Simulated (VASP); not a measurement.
# Ta2Al3Sn (P-4m2) in VASP: a series of runs

Runs on Ta2Al3Sn. Level: PBE. Tasks: single point, relaxation of cell and atoms.

Program: VASP 6.6.1. These are calculated values, not measurements. Logs are shortened: lines on timing, memory, paths and dates and some standing lists are left out, and cuts for length are marked.

### Step 1. The cell of the first run

The structure is tetragonal, space group P-4m2 (No. 115). The conventional cell has a = 3.830 Å, b = 3.830 Å, c = 6.371 Å, α = 90.00°, β = 90.00°, γ = 90.00°. Within 3.4 Å of Ta (site symmetry 2mm) lie 7 Al at 2.56 to 2.73 Å and 2 Sn at 2.56 Å. Al (site symmetry -4m2) has 4 Ta at 2.56 Å and 4 Sn at 2.71 Å and 4 Al at 2.82 Å within 3.4 Å. Al (site symmetry 2mm) has 5 Ta at 2.60 to 2.73 Å and 6 Al at 2.82 to 3.51 Å and 2 Sn at 2.82 Å within 3.6 Å. Sn (site symmetry -4m2) has 4 Ta at 2.56 Å and 8 Al at 2.71 to 2.82 Å within 3.4 Å.

The cell was generated, and may not be a known phase.

### Step 2. Single point, PBE

Input file INCAR:

```
SYSTEM = Ta2Al3Sn
PREC     = Accurate       ! precision mode
ENCUT    = 520            ! plane-wave cutoff, eV
EDIFF    = 1E-6           ! SCF threshold, eV
ISMEAR   = 0              ! smearing method
SIGMA    = 0.1            ! smearing width, eV
LREAL    = .FALSE.        ! projectors in reciprocal space
LASPH    = .TRUE.         ! aspherical terms in the spheres
NELM     = 80             ! most SCF steps
ALGO     = Normal         ! electronic algorithm
ISIF     = 2              ! what is computed and relaxed
LWAVE    = .FALSE.        ! write WAVECAR
LCHARG   = .FALSE.        ! write CHGCAR
GGA      = PE             ! functional
NBANDS   = 32             ! bands
```

Input file KPOINTS:

```
regular mesh
0
G
  4 4 4
  0 0 0
```

Input file POSCAR:

```
Ta2Al3Sn
1.0
    3.8297958100      0.0000000000      0.0000000000
    0.0000000000      3.8297958100      0.0000000000
    0.0000000000      0.0000000000      6.3706202000
Ta Al Sn
2 3 1
Direct
    0.5000000000      0.0000000000      0.2671410100
    0.0000000000      0.5000000000      0.7328589900
    0.0000000000      0.0000000000      0.0000000000
    0.5000000000      0.0000000000      0.6756250300
    0.0000000000      0.5000000000      0.3243749700
    0.5000000000      0.5000000000      0.0000000000
```

Potentials or basis: VASP PAW PBE potentials, release 64 (Ta_pv, Al, Sn_d).

Command:

```
cat potpaw_PBE.64/Ta_pv/POTCAR potpaw_PBE.64/Al/POTCAR potpaw_PBE.64/Sn_d/POTCAR > POTCAR
mpirun -np 1 vasp_std > vasp.out
```

OUTCAR:

```text
SYSTEM = Ta2Al3Sn
   PREC = Accurate
   ENCUT = 520
   EDIFF = 1E-6
   ISMEAR = 0
   LREAL = .FALSE.
   LASPH = .TRUE.
   NELM = 80
   ISIF = 2
   GGA = PE

 ion  position               nearest neighbor table
   1  0.500  0.000  0.267-   3 2.56   6 2.56   6 2.56   3 2.56   4 2.60   5 2.73   5 2.73   5 2.73
                             5 2.73
   2  0.000  0.500  0.733-   3 2.56   6 2.56   3 2.56   6 2.56   5 2.60   4 2.73   4 2.73   4 2.73
                             4 2.73
   3  0.000  0.000  0.000-   1 2.56   2 2.56   2 2.56   1 2.56   6 2.71   6 2.71   6 2.71   6 2.71
                             5 2.82   4 2.82   5 2.82   4 2.82
   4  0.500  0.000  0.676-   1 2.60   2 2.73   2 2.73   2 2.73   2 2.73   6 2.82   6 2.82   3 2.82
                             3 2.82
   5  0.000  0.500  0.324-   2 2.60   1 2.73   1 2.73   1 2.73   1 2.73   3 2.82   6 2.82   6 2.82
                             3 2.82
   6  0.500  0.500  0.000-   1 2.56   2 2.56   1 2.56   2 2.56   3 2.71   3 2.71   3 2.71   3 2.71
                             4 2.82   5 2.82   5 2.82   4 2.82

  LATTYP: Found a simple tetragonal cell.
 ALAT       =     3.8297958100
 C/A-ratio  =     1.6634359940

  Lattice vectors:

 A1 = (   3.8297958100,   0.0000000000,   0.0000000000)
 A2 = (   0.0000000000,   3.8297958100,   0.0000000000)
 A3 = (   0.0000000000,   0.0000000000,   6.3706202000)

Analysis of symmetry for initial positions (statically):
=====================================================================
 Subroutine PRICEL returns:
 Original cell was already a primitive cell.

 Routine SETGRP: Setting up the symmetry group for a
 simple tetragonal supercell.

 Subroutine GETGRP returns: Found  8 space group operations
 (whereof  8 operations were pure point group operations)
 out of a pool of 16 trial point group operations.

The static configuration has the point symmetry D_2d.

Analysis of symmetry for dynamics (positions and initial velocities):
=====================================================================
 Subroutine PRICEL returns:
 Original cell was already a primitive cell.

 Routine SETGRP: Setting up the symmetry group for a
 simple tetragonal supercell.

 Subroutine GETGRP returns: Found  8 space group operations
 (whereof  8 operations were pure point group operations)
 out of a pool of 16 trial point group operations.

The dynamic configuration has the point symmetry D_2d.

 Subroutine INISYM returns: Found  8 space group operations
 (whereof  8 operations are pure point group operations),
 and found     1 'primitive' translations
[... 98 lines left out ...]
   EDIFFG = 0.1E-04   stopping-criterion for IOM
   NSW    =      0    number of steps for IOM
   IBRION =     -1    ionic relax: 0-MD 1-quasi-New 2-CG
   NFREE  =      0    steps in history (QN), initial steepest desc. (CG)
   ISIF   =      2    stress and relaxation
   ISYM   =      2    0-nonsym 1-usesym 2-fastsym
   POTIM  = 0.5000    time-step for ionic-motion
   TEBEG  =    0.0;   TEEND  =   0.0 temperature during run
   PSTRESS=    0.0 pullay stress
   NELECT =      45.0000    total number of electrons
   NUPDOWN=      -1.0000    fix difference up-down
   EMIN   =  10.00;   EMAX   =-10.00  energy-range for DOS
   EFERMI =   0.00;   METHOD = LEGACY
   ISMEAR =     0;   SIGMA  =   0.10  broadening in eV -4-tet -1-fermi 0-gaus
   EFERMI_NEDOS =   21; number of points for ismear=-14 and -15
   IALGO  =     38    algorithm
   IMIX   =      4    mixing-type and parameters
     AMIX     =   0.40;   BMIX     =  1.00
     AMIX_MAG =   1.60;   BMIX_MAG =  1.00
  volume/ion in A,a.u.               =      15.57       105.09
  Fermi-wavevector in a.u.,A,eV,Ry     =   1.283221  2.424935 22.404106  1.646655
  Thomas-Fermi vector in A             =   2.415486
   LORBIT       =      0    0 simple, 1 ext, 2 COOP (PROOUT), +10 PAW based schemes
   GGA     = PE    functional components
   LHFCALC =     F    Hartree Fock is set to
   AEXX    =    0.0000 exact exchange contribution
   IVDW    =     0    specifies the selected vdW correction
   LEPSILON=     F    determine dielectric tensor
   LRPA    =     F    only Hartree local field effects (RPA)
 non-spin polarized calculation
 Gauss-broadening in eV      SIGMA  =   0.10
  energy-cutoff  :      520.00
  volume of cell :       93.44
 maximum number of plane-waves:      2556
   NGX = 15   NGY = 15   NGZ = 23

 number of electron      45.0000004 magnetization

 Free energy of the ion-electron system (eV)
  ---------------------------------------------------
  ext. energy  EPLUGINS =         0.00000000
  ---------------------------------------------------
  free energy    TOTEN  =       -33.73146966 eV

  energy without entropy =      -33.72115966  energy(sigma->0) =      -33.72631466

 E-fermi :   9.2799     XC(G=0): -11.8194

 val. band max:        9.2627704121   @ k =   0.0000   0.0000   0.0000
 cond. band min:       9.3255403594   @ k =   0.0000   0.0000   0.2500
 fundamental gap:      0.0627699473
 Fermi energy:         9.2798800325

 k-point     1 :       0.0000    0.0000    0.0000
  band No.  band energies     occupation
      1     -24.8521      2.00000
      2     -24.8521      2.00000
      3     -24.7632      2.00000
      4     -24.7198      2.00000
      5     -24.6955      2.00000
      6     -24.6955      2.00000
[... 619 lines left out ...]
     31      14.0498      0.00000
     32      15.6129      0.00000

------------------------ aborting loop because EDIFF is reached ----------------------------------------

  FORCE on cell =-STRESS in cart. coord.  units (eV):
  Direction    XX          YY          ZZ          XY          YZ          ZX
  --------------------------------------------------------------------------------------
  -------------------------------------------------------------------------------------
  Total       17.5507058     17.5507058     32.3119243      0.0000000      0.0000000      0.0000000
  in kB      300.9346633    300.9346633    554.0391461      0.0000000      0.0000000      0.0000000
  external PRESSURE =     385.3028243 kB  Pullay stress =       0.0000000 kB

 VOLUME and BASIS-vectors are now :
 -----------------------------------------------------------------------------
  energy-cutoff  :      520.00
  volume of cell :       93.44
      direct lattice vectors                 reciprocal lattice vectors
     3.829795810  0.000000000  0.000000000     0.261110526  0.000000000  0.000000000
     0.000000000  3.829795810  0.000000000     0.000000000  0.261110526  0.000000000
     0.000000000  0.000000000  6.370620200     0.000000000  0.000000000  0.156970588

 POSITION                                       TOTAL-FORCE (eV/Angst)
 -----------------------------------------------------------------------------------
      1.91490      0.00000      1.70185         0.000000      0.000000      6.693008
      0.00000      1.91490      4.66877        -0.000000      0.000000     -6.693008
      0.00000      0.00000      0.00000         0.000000      0.000000      0.000000
      1.91490      0.00000      4.30415         0.000000      0.000000     -0.786491
      0.00000      1.91490      2.06647         0.000000      0.000000      0.786491
      1.91490      1.91490      0.00000         0.000000     -0.000000      0.000000
 -----------------------------------------------------------------------------------
    total drift:                                0.000000      0.000000      0.000000

  FREE ENERGIE OF THE ION-ELECTRON SYSTEM (eV)
  ---------------------------------------------------
  free  energy   TOTEN  =       -33.7314696630 eV

  energy  without entropy=      -33.7211596634  energy(sigma->0) =      -33.72631466
```

stdout:

```text
POSCAR found type information on POSCAR TaAlSn
 POSCAR found :  3 types and       6 ions
 scaLAPACK will be used
 LDA part: xc-table for (Slater+PW92), standard interpolation
 POSCAR, INCAR and KPOINTS ok, starting setup
 FFT: planning ... GRIDC
 FFT: planning ... GRID_SOFT
 FFT: planning ... GRID
 WAVECAR not read
 entering main loop
```

Run time: 45 s. Hardware: 1 thread of Intel Xeon Platinum 8259CL at 2.50GHz (Skylake/Cascade Lake), shared host; peak memory 0.21 GiB.

Results:

- Free energy: -33.7315 eV
- Pressure: 38.5 GPa
- Largest force: 6.693 eV/Å
- Band gap on the k mesh: zero (an odd number of electrons rules out a gap without spin polarisation)

Forces in eV/Å, atoms in the order of the input:
```
Ta   0.000  0.000  6.693
Ta   0.000  0.000 -6.693
Al   0.000  0.000  0.000
Al   0.000  0.000 -0.786
Al   0.000  0.000  0.786
Sn   0.000  0.000  0.000
```

Stress tensor (GPa, compression positive):
```
30.09  0.00  0.00
 0.00 30.09  0.00
 0.00  0.00 55.40
```

Caveat: the k points lie up to 0.41 Å⁻¹ apart, too coarse for converged energies and pressures of a metal; spin-orbit coupling is left out, which moves the levels of the heavy elements; forces of over 1 eV/Å act on the atoms, so gaps and moduli don't describe the material at rest.

### Step 3. Single point, PBE

This run uses another cell than the first one, of 18.28 Å³/atom.

Input file INCAR:

```
ALGO = Normal
EDIFF = 1E-6
ENCUT = 520
GGA = PE
ISIF = 2
ISMEAR = 0
LASPH = True
LCHARG = True
LELF = True
LREAL = False
LVHAR = True
LWAVE = False
NBANDS = 32
NELM = 100
PREC = Accurate
SIGMA = 0.1
```

Input file KPOINTS:

```
k-points
0
Gamma
  4 4 4
```

Input file POSCAR:

```
Ta2Al3Sn
1.0
    3.8994502985      0.0000000000      0.0000000000
    0.0000000000      3.8994502985      0.0000000000
    0.0000000000      0.0000000000      7.2120458356
Ta Al Sn
2 3 1
Direct
    0.5000000000      0.0000000000      0.3068038739
    0.0000000000      0.5000000000      0.6931961261
    0.0000000000      0.0000000000      0.0000000000
    0.5000000000      0.0000000000      0.6794703851
    0.0000000000      0.5000000000      0.3205296149
    0.5000000000      0.5000000000      0.0000000000
```

Potentials or basis: VASP PAW PBE potentials, release 64 (Ta_pv, Al, Sn_d).

Command:

```
cat potpaw_PBE.64/Ta_pv/POTCAR potpaw_PBE.64/Al/POTCAR potpaw_PBE.64/Sn_d/POTCAR > POTCAR
mpirun -np 1 vasp_std > vasp.out
```

Wall time 74 s (1 thread of Intel Xeon Platinum 8259CL at 2.50GHz (Skylake/Cascade Lake), shared host); peak memory 0.24 GiB.

Results (log left out):

* Free energy: -37.4064 eV
* Pressure: 0.0 GPa
* Largest force: 0.034 eV/Å
* Band gap on the k mesh: zero (an odd number of electrons rules out a gap without spin polarisation)

Forces in eV/Å, atoms in the order of the input:
```
Ta   0.000  0.000  0.034
Ta   0.000  0.000 -0.034
Al   0.000  0.000  0.000
Al   0.000  0.000 -0.023
Al   0.000  0.000  0.023
Sn   0.000  0.000  0.000
```

Stress tensor (GPa, compression positive):
```
-0.08  0.00  0.00
 0.00 -0.08  0.00
 0.00  0.00  0.04
```

Levels at points of the mesh, in eV from the Fermi level:
| k point | band 18 | band 19 | band 20 | band 21 | band 22 | band 23 | band 24 | band 25 | band 26 | band 27 |
| --- | --- | --- | --- | --- | --- | --- | --- | --- | --- | --- |
| (0.00, 0.00, 0.00) | -2.44 | -2.01 | -1.56 | 0.02 | 0.02 | 0.02 | 0.36 | 0.36 | 0.49 | 1.25 |
| (0.50, 0.00, 0.00) | -2.02 | -1.84 | -1.69 | -1.67 | -0.76 | -0.23 | 1.39 | 1.50 | 2.01 | 2.10 |
| (0.50, 0.50, 0.00) | -3.47 | -2.75 | -2.68 | -2.62 | -1.28 | -1.28 | 0.92 | 0.92 | 1.64 | 1.71 |
| (0.00, 0.00, 0.50) | -2.65 | -2.61 | -0.93 | -0.52 | -0.52 | 0.05 | 0.45 | 1.38 | 1.38 | 1.58 |
| (0.50, 0.00, 0.50) | -2.29 | -2.28 | -1.99 | -1.96 | -0.02 | 0.20 | 0.98 | 1.30 | 1.51 | 1.57 |
| (0.50, 0.50, 0.50) | -3.47 | -2.89 | -2.54 | -2.36 | 0.83 | 0.83 | 1.24 | 1.27 | 1.27 | 1.45 |

Caveat: the k points lie up to 0.40 Å⁻¹ apart, too coarse for converged energies and pressures of a metal; spin-orbit coupling is left out, which moves the levels of the heavy elements.

### Step 4. Relaxation of cell and atoms, PBE

Input file INCAR:

```
PREC     = Accurate       # precision mode
ENCUT    = 600            # plane-wave cutoff, eV
EDIFF    = 1E-7           # SCF threshold, eV
ISMEAR   = 0              # smearing method
SIGMA    = 0.1            # smearing width, eV
LREAL    = F              # projectors in reciprocal space
LASPH    = T              # aspherical terms in the spheres
NELM     = 60             # most SCF steps
ALGO     = Fast           # electronic algorithm
ISIF     = 3              # what is computed and relaxed
LWAVE    = F              # write WAVECAR
LCHARG   = F              # write CHGCAR
GGA      = PE             # functional
IBRION   = 2              # ionic algorithm
NSW      = 90             # ionic steps
EDIFFG   = -0.04          # ionic threshold
```

Input file KPOINTS:

```
regular mesh
0
Gamma
  4 4 4
```

Input file POSCAR:

```
Ta2Al3Sn
1.0
    3.8297958100      0.0000000000      0.0000000000
    0.0000000000      3.8297958100      0.0000000000
    0.0000000000      0.0000000000      6.3706202000
Ta Al Sn
2 3 1
Direct
    0.5000000000      0.0000000000      0.2671410100
    0.0000000000      0.5000000000      0.7328589900
    0.0000000000      0.0000000000      0.0000000000
    0.5000000000      0.0000000000      0.6756250300
    0.0000000000      0.5000000000      0.3243749700
    0.5000000000      0.5000000000      0.0000000000
```

Command:

```
cat potpaw_PBE.64/Ta_pv/POTCAR potpaw_PBE.64/Al/POTCAR potpaw_PBE.64/Sn_d/POTCAR > POTCAR
mpirun -np 1 vasp_std > vasp.out
```

Wall time 15 min (1 thread of Intel Xeon Platinum 8259CL at 2.50GHz (Skylake/Cascade Lake), shared host); peak memory 0.27 GiB.

Results (log left out):

| Quantity | Value |
| --- | --- |
| Free energy | -37.4043 eV |
| Relaxed volume | 18.28 Å³/atom |
| Relaxed cell | a = 3.900 Å, b = 3.900 Å, c = 7.209 Å, α = 90.00°, β = 90.00°, γ = 90.00° |
| Space group after relaxing (to 0.1 Å) | P-4m2 (No. 115) |
| Energy gained by relaxing | 611.9 meV/atom |
| Ionic steps | 14 |
| Pressure after relaxing | 0.0 GPa |
| Largest force after relaxing | 0.020 eV/Å |
| Band gap on the k mesh | zero (an odd number of electrons rules out a gap without spin polarisation) |

Forces on the atoms (eV/Å):
```
Ta   0.000  0.000  0.020
Ta   0.000  0.000 -0.020
Al   0.000  0.000  0.000
Al   0.000  0.000  0.004
Al   0.000  0.000 -0.004
Sn   0.000  0.000  0.000
```

Stress tensor (GPa, compression positive):
```
-0.12  0.00  0.00
 0.00 -0.12  0.00
 0.00  0.00  0.19
```

Step by step:
```
step  energy change (eV)  largest force (eV/Å)  pressure (GPa)  volume (Å³)
   1              0.0000                6.6934           38.54        93.44
   2             -0.1398                0.5947          -18.26       153.30
   3             -3.3253                0.5028           -5.41       117.39
   4             -3.3487                0.6964           -3.85       115.69
   5             -3.3521                0.8074           -2.97       114.79
   6             -3.6469                0.3259           -0.77       111.13
   7             -3.6598                0.2013            0.00       110.27
   8             -3.6598                0.1878            0.08       110.17
   9             -3.6633                0.1090           -0.09       110.22
  10             -3.6658                0.1321           -0.38       110.31
  11             -3.6681                0.1306            0.19       109.69
  12             -3.6682                0.1302            0.38       109.49
  13             -3.6702                0.0854            0.24       109.55
  14             -3.6716                0.0204           -0.01       109.66
```

Final structure:
```yaml
crystal:
  lattice:
    - [3.90029, 0.00000, 0.00000]
    - [0.00000, 3.90029, 0.00000]
    - [0.00000, 0.00000, 7.20861]
  atoms:
    - { symbol: Ta, position: [0.50000, 0.00000, 0.30679] }
    - { symbol: Ta, position: [0.00000, 0.50000, 0.69321] }
    - { symbol: Al, position: [0.00000, 0.00000, 0.00000] }
    - { symbol: Al, position: [0.50000, 0.00000, 0.67895] }
    - { symbol: Al, position: [0.00000, 0.50000, 0.32105] }
    - { symbol: Sn, position: [0.50000, 0.50000, 0.00000] }
```

Levels at points of the mesh, in eV from the Fermi level:
```
           k point  band 20  band 21  band 22  band 23  band 24  band 25
(0.00, 0.00, 0.00)    -1.56     0.01     0.01     0.02     0.37     0.37
(0.50, 0.00, 0.00)    -1.69    -1.67    -0.77    -0.23     1.39     1.49
(0.50, 0.50, 0.00)    -2.69    -2.63    -1.28    -1.28     0.92     0.92
(0.00, 0.00, 0.50)    -0.93    -0.53    -0.53     0.05     0.45     1.39
(0.50, 0.00, 0.50)    -1.98    -1.96    -0.02     0.20     0.98     1.30
(0.50, 0.50, 0.50)    -2.55    -2.36     0.83     0.83     1.24     1.26
```

Caveat: the k points lie up to 0.40 Å⁻¹ apart in the final cell, too coarse for converged energies and pressures of a metal; the volume moved by over 15 % at a fixed basis, so the end points are rough; spin-orbit coupling is left out, which moves the levels of the heavy elements.

### Step 5. The runs side by side

| task | cell | cutoff (eV) | gap on the mesh (eV) | pressure (GPa) | largest force (eV/Å) |
| --- | --- | --- | --- | --- | --- |
| single point | a = 3.830, b = 3.830, c = 6.371 Å, 6 atoms, atomic positions A | 520 | none | 38.5 | 6.69 |
| single point | a = 3.899, b = 3.899, c = 7.212 Å, 6 atoms, atomic positions B | 520 | none | 0.0 | 0.03 |
| relaxation of cell and atoms | relaxed from a = 3.830, b = 3.830, c = 6.371 Å, 6 atoms, atomic positions A | 600 | none | 0.0 | 0.02 |

Alike in all rows: level PBE; potentials or basis VASP PAW PBE potentials, release 64 (Ta_pv, Al, Sn_d); no spin polarisation; k mesh 4 × 4 × 4; smearing gaussian 0.1 eV.

Caveats: all runs use coarse meshes; spin-orbit coupling is left out, which moves the levels of the heavy elements; forces of over 1 eV/Å act on the atoms, so gaps and moduli don't describe the material at rest (at least some runs); the volume moved by over 15 % at a fixed basis, so the end points are rough (at least some runs).

Absolute energies hang on the potentials; compare differences alone.

The gap in the log of VASP goes by the Fermi energy; the results here count the filled bands.